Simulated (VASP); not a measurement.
MnO:

```
Mn O
1.0
     0.00000    2.22200    2.22200
     2.22200    0.00000    2.22200
     2.22200    2.22200    0.00000
Mn O
1 1
Direct
  0.00000 0.00000 0.00000
  0.50000 0.50000 0.50000
```

Base run:

```yaml
Program: VASP 6.6.1
Functional: PBE
Potentials_or_basis: VASP PAW PBE potentials, release 64 (Mn_pv, O)
Cutoff: 600 eV
k_mesh: 8 × 8 × 8
Occupations: gaussian, width 0.05 eV
Spin: collinear spin, ferromagnetic start
Starting_moments: "[5.0, 0.0] μB"
```

Its results: pressure 1.1 GPa; net moment 4.82 μB per cell; site moments Mn +4.37; O +0.21 μB.

Q: The run is repeated on the same cell with these changes: functional from PBE to PBE-based screened hybrid with 40 % exact exchange; cutoff from 600 eV to 520 eV; moments at the start from [5.0, 0.0] to [4.7, 0.0]. What comes out?

A: Pressure -0.1 GPa; net moment 5.00 μB per cell; site moments Mn +4.62; O +0.18 μB.

Caveats: a cell with one magnetic atom can't hold antiferromagnetic order, which such compounds often take; the PAW data sets were made with another functional, which shifts forces and pressure a little (at least some runs).

Of two timed runs behind this (inputs of 2 atoms), the shorter took 47 s of wall time and the longer 94 min, on 1 to 4 MPI ranks of Intel Xeon (Emerald Rapids) or Intel Xeon Platinum 8259CL (Skylake/Cascade Lake). Among them: PBE single point, 47 s on one MPI rank. Launch command of the longer: `mpirun -np 4 vasp_std > vasp.out`. The hosts were shared with other jobs.
